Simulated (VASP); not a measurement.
# Au in VASP: single point with PBE

Aim: the single point of Au with PBE.

Program: VASP 6.6.1. These are calculated values, not measurements. Logs are shortened: lines on timing, memory, paths and dates and some standing lists are left out, and cuts for length are marked.

### 1 The cell of the first run

The cell holds a slab with vacuum, 4 atoms: a = 2.942 Å, b = 2.942 Å, c = 18.240 Å, α = 90.00°, β = 90.00°, γ = 90.00°.

### 2 Single point, PBE

INCAR

```
SYSTEM = Au
  PREC = Accurate
  ENCUT = 400
  EDIFF = 1E-6
  ISMEAR = -1
  SIGMA = 0.1
  LREAL = .False.
  LASPH = .True.
  NELM = 120
  ALGO = Normal
  ISIF = 2
  LWAVE = .False.
  LCHARG = .False.
  GGA = PE
  NBANDS = 30
  GGA_COMPAT = .False.
  NELMDL = -8
```

KPOINTS

```
regular mesh
0
Gamma
  6 6 1
  0 0 0
```

POSCAR

```
Au
1.0
    2.9415642100      0.0000000000      0.0000000000
    0.0000000000      2.9415642100      0.0000000000
    0.0000000000      0.0000000000     18.2400000000
Au
4
Direct
    0.0000000000      0.0000000000      0.3289473684
    0.5000000000      0.5000000000      0.4429824561
    0.0000000000      0.0000000000      0.5570175439
    0.5000000000      0.5000000000      0.6710526316
```

Potentials or basis: VASP PAW PBE potentials, release 64 (Au).

Started as:

```console
$ cat potpaw_PBE.64/Au/POTCAR > POTCAR
$ mpirun -np 1 vasp_std > vasp.out
```

OUTCAR:

```text
SYSTEM = Au
   PREC = Accurate
   ENCUT = 400
   EDIFF = 1E-6
   ISMEAR = -1
   LREAL = .False.
   LASPH = .True.
   NELM = 120
   ISIF = 2
   GGA = PE
   NELMDL = -8

 ion  position               nearest neighbor table
   1  0.000  0.000  0.329-   2 2.94   2 2.94   2 2.94   2 2.94
   2  0.500  0.500  0.443-   1 2.94   1 2.94   1 2.94   1 2.94   3 2.94   3 2.94   3 2.94   3 2.94

   3  0.000  0.000  0.557-   4 2.94   4 2.94   4 2.94   4 2.94   2 2.94   2 2.94   2 2.94   2 2.94

   4  0.500  0.500  0.671-   3 2.94   3 2.94   3 2.94   3 2.94

  LATTYP: Found a simple tetragonal cell.
 ALAT       =     2.9415642100
 C/A-ratio  =     6.2007825422

  Lattice vectors:

 A1 = (   2.9415642100,   0.0000000000,   0.0000000000)
 A2 = (   0.0000000000,   2.9415642100,   0.0000000000)
 A3 = (   0.0000000000,   0.0000000000,  18.2400000000)

Analysis of symmetry for initial positions (statically):
=====================================================================
 Subroutine PRICEL returns:
 Original cell was already a primitive cell.

 Routine SETGRP: Setting up the symmetry group for a
 simple tetragonal supercell.

 Subroutine GETGRP returns: Found 16 space group operations
 (whereof  8 operations were pure point group operations)
 out of a pool of 16 trial point group operations.

The static configuration has the point symmetry C_4v.
 The point group associated with its full space group is D_4h.

Analysis of symmetry for dynamics (positions and initial velocities):
=====================================================================
 Subroutine PRICEL returns:
 Original cell was already a primitive cell.

 Routine SETGRP: Setting up the symmetry group for a
 simple tetragonal supercell.

 Subroutine GETGRP returns: Found 16 space group operations
 (whereof  8 operations were pure point group operations)
 out of a pool of 16 trial point group operations.

The dynamic configuration has the point symmetry C_4v.
 The point group associated with its full space group is D_4h.

 Subroutine INISYM returns: Found 16 space group operations
 (whereof  8 operations are pure point group operations),
 and found     1 'primitive' translations

----------------------------------------------------------------------------------------

                                     Primitive cell

  volume of cell :     157.8271

  direct lattice vectors                    reciprocal lattice vectors
     2.941564210  0.000000000  0.000000000     0.339955183  0.000000000  0.000000000
     0.000000000  2.941564210  0.000000000     0.000000000  0.339955183  0.000000000
     0.000000000  0.000000000 18.240000000     0.000000000  0.000000000  0.054824561

  length of vectors
     2.941564210  2.941564210 18.240000000     0.339955183  0.339955183  0.054824561

  position of ions in fractional coordinates (direct lattice)
     0.000000000  0.000000000  0.328947368
     0.500000000  0.500000000  0.442982456
     0.000000000  0.000000000  0.557017544
     0.500000000  0.500000000  0.671052632

  ion indices of the primitive-cell ions
   primitive index   ion index
                 1           1
                 2           2
                 3           3
                 4           4

----------------------------------------------------------------------------------------

 KPOINTS: regular mesh

Automatic generation of k-mesh.
 Grid dimensions read from file:
 generate k-points for:    6    6    1

 Generating k-lattice:

  Cartesian coordinates                     Fractional coordinates (reciprocal lattice)
     0.056659197  0.000000000  0.000000000     0.166666667  0.000000000  0.000000000
     0.000000000  0.056659197  0.000000000     0.000000000  0.166666667  0.000000000
     0.000000000  0.000000000  0.054824561     0.000000000  0.000000000  1.000000000

  Length of vectors
     0.056659197  0.056659197  0.054824561

  Shift w.r.t. Gamma in fractional coordinates (k-lattice)
     0.000000000  0.000000000  0.000000000

 Subroutine IBZKPT returns following result:
 ===========================================

 Found     10 irreducible k-points:

 Following reciprocal coordinates:
            Coordinates               Weight
  0.000000  0.000000  0.000000      1.000000
  0.166667  0.000000  0.000000      4.000000
  0.333333  0.000000  0.000000      4.000000
  0.500000  0.000000  0.000000      2.000000
  0.166667  0.166667  0.000000      4.000000
  0.333333  0.166667  0.000000      8.000000
  0.500000  0.166667  0.000000      4.000000
  0.333333  0.333333  0.000000      4.000000
  0.500000  0.333333  0.000000      4.000000
  0.500000  0.500000  0.000000      1.000000
   k-points           NKPTS =     10   k-points in BZ     NKDIM =     10   number of bands    NBANDS=     30
   number of dos      NEDOS =    301   number of ions     NIONS =      4
   total plane-waves  NPLWV =  48000
   dimension x,y,z NGX =    20 NGY =   20 NGZ =  120
   dimension x,y,z NGXF=    40 NGYF=   40 NGZF=  240
   ions per type =               4
   NGX,Y,Z   is equivalent  to a cutoff of  11.30, 11.30, 10.94 a.u.
   NGXF,Y,Z  is equivalent  to a cutoff of  22.61, 22.61, 21.87 a.u.
 SYSTEM =  Au
   PREC   = accura    normal or accurate (medium, high low for compatibility)
   ISTART =      0    job   : 0-new  1-cont  2-samecut
   ICHARG =      2    charge: 1-file 2-atom 10-const
   ISPIN  =      1    spin polarized calculation?
   LNONCOLLINEAR =      F non collinear calculations
   LSORBIT =      F    spin-orbit coupling
   LASPH  =      T    aspherical Exc in radial PAW
   ENCUT  =  400.0 eV  29.40 Ry    5.42 a.u.   4.80  4.80 29.74*2*pi/ulx,y,z
   NELM   =    120;   NELMIN=  2; NELMDL= -8     # of ELM steps
   EDIFF  = 0.1E-05   stopping-criterion for ELM
   LREAL  =      F    real-space projection
   EDIFFG = 0.1E-04   stopping-criterion for IOM
   NSW    =      0    number of steps for IOM
   IBRION =     -1    ionic relax: 0-MD 1-quasi-New 2-CG
   NFREE  =      0    steps in history (QN), initial steepest desc. (CG)
   ISIF   =      2    stress and relaxation
   ISYM   =      2    0-nonsym 1-usesym 2-fastsym
   POTIM  = 0.5000    time-step for ionic-motion
   TEBEG  =    0.0;   TEEND  =   0.0 temperature during run
   PSTRESS=    0.0 pullay stress
   NELECT =      44.0000    total number of electrons
   NUPDOWN=      -1.0000    fix difference up-down
   EMIN   =  10.00;   EMAX   =-10.00  energy-range for DOS
   EFERMI =   0.00;   METHOD = LEGACY
   ISMEAR =    -1;   SIGMA  =   0.10  broadening in eV -4-tet -1-fermi 0-gaus
   EFERMI_NEDOS =   21; number of points for ismear=-14 and -15
   IALGO  =     38    algorithm
   IMIX   =      4    mixing-type and parameters
     AMIX     =   0.40;   BMIX     =  1.00
     AMIX_MAG =   1.60;   BMIX_MAG =  1.00
  volume/ion in A,a.u.               =      39.46       266.27
  Fermi-wavevector in a.u.,A,eV,Ry     =   1.069462  2.020990 15.561640  1.143748
  Thomas-Fermi vector in A             =   2.205142
   LORBIT       =      0    0 simple, 1 ext, 2 COOP (PROOUT), +10 PAW based schemes
   GGA     = PE    functional components
   LHFCALC =     F    Hartree Fock is set to
   AEXX    =    0.0000 exact exchange contribution
   IVDW    =     0    specifies the selected vdW correction
   LEPSILON=     F    determine dielectric tensor
   LRPA    =     F    only Hartree local field effects (RPA)
 non-spin polarized calculation
  energy-cutoff  :      400.00
  volume of cell :      157.83
 maximum number of plane-waves:      2916
 NGX is ok and might be reduce to    20

 number of electron      44.0000008 magnetization

 Free energy of the ion-electron system (eV)
  ---------------------------------------------------
  ext. energy  EPLUGINS =         0.00000000
  ---------------------------------------------------
  free energy    TOTEN  =       -11.85373794 eV

  energy without entropy =      -11.78082349  energy(sigma->0) =      -11.81728072

 E-fermi :   1.2129     XC(G=0):  -6.5671

 val. band max:        1.0044174506   @ k =   0.3333   0.3333   0.0000
 cond. band min:       1.3021122708   @ k =   0.5000   0.0000   0.0000
 fundamental gap:      0.2976948203
 Fermi energy:         1.2129134406

 k-point     1 :       0.0000    0.0000    0.0000
  band No.  band energies     occupation
      1      -7.5738      2.00000
      2      -6.0800      2.00000
      3      -5.0990      2.00000
      4      -4.9399      2.00000
      5      -4.8156      2.00000
      6      -4.3141      2.00000
[... 22 lines left out ...]
     29       9.2644      0.00000
     30      11.8828      0.00000

 k-point     2 :       0.1667    0.0000    0.0000
  band No.  band energies     occupation
      1      -7.0121      2.00000
      2      -5.6633      2.00000
      3      -4.8257      2.00000
      4      -4.5647      2.00000
      5      -4.5301      2.00000
      6      -3.8998      2.00000
[... 22 lines left out ...]
     29       9.0590      0.00000
     30      10.3024      0.00000

 k-point     3 :       0.3333    0.0000    0.0000
  band No.  band energies     occupation
      1      -5.7965      2.00000
      2      -5.3114      2.00000
      3      -4.5784      2.00000
      4      -4.4078      2.00000
      5      -3.6405      2.00000
      6      -3.3036      2.00000
[... 22 lines left out ...]
     29       8.1112      0.00000
     30       8.2074      0.00000

 k-point     4 :       0.5000    0.0000    0.0000
  band No.  band energies     occupation
      1      -5.3378      2.00000
      2      -5.3378      2.00000
      3      -4.3526      2.00000
      4      -4.3526      2.00000
      5      -3.3764      2.00000
      6      -3.3764      2.00000
[... 154 lines left out ...]
     29       8.5257      0.00000
     30       9.5229      0.00000

 k-point     9 :       0.5000    0.3333    0.0000
  band No.  band energies     occupation
      1      -4.7928      2.00000
      2      -4.7928      2.00000
      3      -4.6453      2.00000
      4      -4.6453      2.00000
      5      -3.8632      2.00000
      6      -3.8632      2.00000
[... 22 lines left out ...]
     29       9.8991      0.00000
     30       9.8991      0.00000

 k-point    10 :       0.5000    0.5000    0.0000
  band No.  band energies     occupation
      1      -5.0684      2.00000
      2      -5.0684      2.00000
      3      -4.7903      2.00000
      4      -4.7903      2.00000
      5      -4.0891      2.00000
      6      -4.0891      2.00000
[... 22 lines left out ...]
     29       8.0831      0.00000
     30       8.0831      0.00000

------------------------ aborting loop because EDIFF is reached ----------------------------------------

  FORCE on cell =-STRESS in cart. coord.  units (eV):
  Direction    XX          YY          ZZ          XY          YZ          ZX
  --------------------------------------------------------------------------------------
  -------------------------------------------------------------------------------------
  Total       -2.9281145     -2.9281145     -0.3232941      0.0000000      0.0000000      0.0000000
  in kB      -29.7246768    -29.7246768     -3.2819112      0.0000000      0.0000000      0.0000000
  external PRESSURE =     -20.9104216 kB  Pullay stress =       0.0000000 kB

 VOLUME and BASIS-vectors are now :
 -----------------------------------------------------------------------------
  energy-cutoff  :      400.00
  volume of cell :      157.83
      direct lattice vectors                 reciprocal lattice vectors
     2.941564210  0.000000000  0.000000000     0.339955183  0.000000000  0.000000000
     0.000000000  2.941564210  0.000000000     0.000000000  0.339955183  0.000000000
     0.000000000  0.000000000 18.240000000     0.000000000  0.000000000  0.054824561

 POSITION                                       TOTAL-FORCE (eV/Angst)
 -----------------------------------------------------------------------------------
      0.00000      0.00000      6.00000        -0.000000      0.000000      0.076422
      1.47078      1.47078      8.08000        -0.000000     -0.000000     -0.095976
      0.00000      0.00000     10.16000         0.000000      0.000000      0.095976
      1.47078      1.47078     12.24000        -0.000000     -0.000000     -0.076422
 -----------------------------------------------------------------------------------
    total drift:                                0.000000      0.000000      0.000000

  FREE ENERGIE OF THE ION-ELECTRON SYSTEM (eV)
  ---------------------------------------------------
  free  energy   TOTEN  =       -11.8537379411 eV

  energy  without entropy=      -11.7808234917  energy(sigma->0) =      -11.81728072
```

Wall time 92 s (1 thread of Intel Xeon 8481C, shared host); peak memory 0.21 GiB.

Results:

| Item | Value |
| --- | --- |
| Free energy | -11.8537 eV |
| Largest force | 0.096 eV/Å |
| Band gap on the k mesh | zero (bands 22 and 23 overlap by 4.03 eV) |

Forces in eV/Å, atoms in the order of the input:
```
Au   0.000  0.000  0.076
Au   0.000  0.000 -0.096
Au   0.000  0.000  0.096
Au   0.000  0.000 -0.076
```

Levels at points of the mesh, in eV from the Fermi level:
| k point | band 19 | band 20 | band 21 | band 22 | band 23 | band 24 | band 25 | band 26 |
| --- | --- | --- | --- | --- | --- | --- | --- | --- |
| (0.00, 0.00, 0.00) | -2.45 | -2.08 | -1.98 | -1.87 | -1.87 | -0.44 | 1.39 | 4.84 |
| (0.50, 0.00, 0.00) | -2.09 | -2.09 | -0.33 | -0.33 | 0.09 | 0.09 | 2.23 | 2.23 |
| (0.50, 0.50, 0.00) | -1.33 | -1.33 | 2.16 | 2.16 | 4.42 | 4.42 | 4.69 | 4.69 |

Caveat: there is no dipole correction, which matters where the two faces differ; spin-orbit coupling is left out, which moves the levels of the heavy elements.

The gap in the log of VASP goes by the Fermi energy; the results here count the filled bands.